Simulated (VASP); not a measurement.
Set up this calculation in VASP 6.6.1, as the native input.

```yaml
Task: relaxation of cell and atoms
Functional: PBE
Potentials_or_basis: VASP PAW PBE potentials, release 64 (Ta_pv, Bi_d, O)
Cutoff: 600 eV
k_mesh: 4 × 4 × 4
Occupations: gaussian, width 0.15 eV
Spin: no spin polarisation
Dipole_correction: no
Further_INCAR_settings: ALGO = Normal; EDIFF = 1e-07; IBRION = 2; EDIFFG = -0.08; NSW = 36; ISIF = 3
```

The structure of TaBiO lies in POSCAR:

```
TaBiO
1.0
    4.1301781700      0.0000000000      0.0000000000
   -2.0650890900      3.5768392200      0.0000000000
    0.0000000000      0.0000000000      4.1210707900
Ta Bi O
1 1 1
Direct
    0.0000000000      0.0000000000      0.0000000000
    0.6666666700      0.3333333300      0.5000000000
    0.3333333300      0.6666666700      0.5000000000
```

The cell was generated, and may not be a known phase.

These files were run (other wordings do the same):

INCAR

```
PREC = Accurate ; ENCUT = 600
EDIFF = 1E-7 ; ISMEAR = 0
SIGMA = 0.15 ; LREAL = F
LASPH = T ; NELM = 120
ALGO = Normal ; ISIF = 3
LWAVE = F ; LCHARG = F
GGA = PE ; IBRION = 2
NSW = 36 ; EDIFFG = -0.08
GGA_COMPAT = F ; NELMIN = 4
```

KPOINTS

```
Automatic mesh
0
Gamma
  4 4 4
```

Potentials or basis: VASP PAW PBE potentials, release 64 (Ta_pv, Bi_d, O).

Command:

```console
$ cat potpaw_PBE.64/Ta_pv/POTCAR potpaw_PBE.64/Bi_d/POTCAR potpaw_PBE.64/O/POTCAR > POTCAR
$ mpirun -np 1 vasp_std > vasp.out
```

It gave:

```json
{"Relaxed volume": "17.81 Å³/atom", "Relaxed cell": "a = 4.472 Å, b = 4.472 Å, c = 3.086 Å, α = 90.00°, β = 90.00°, γ = 120.00°", "Space group after relaxing (to 0.1 Å)": "P-6m2 (No. 187)", "Energy gained by relaxing": "414.8 meV/atom", "Ionic steps": "11", "Pressure after relaxing": "0.0 GPa", "Band gap on the k mesh": "zero (bands 16 and 17 overlap by 0.50 eV)"}
```

Caveat: the k points lie up to 0.51 Å⁻¹ apart in the final cell, too coarse for converged energies and pressures of a metal; a cell axis changed by over 15 % at a fixed basis, so the end point is rough; spin-orbit coupling is left out, which moves the levels of the heavy elements.

Run time: 3.3 min on 1 thread of Intel Xeon 8481C, with other jobs on the host, peak memory 0.23 GiB.
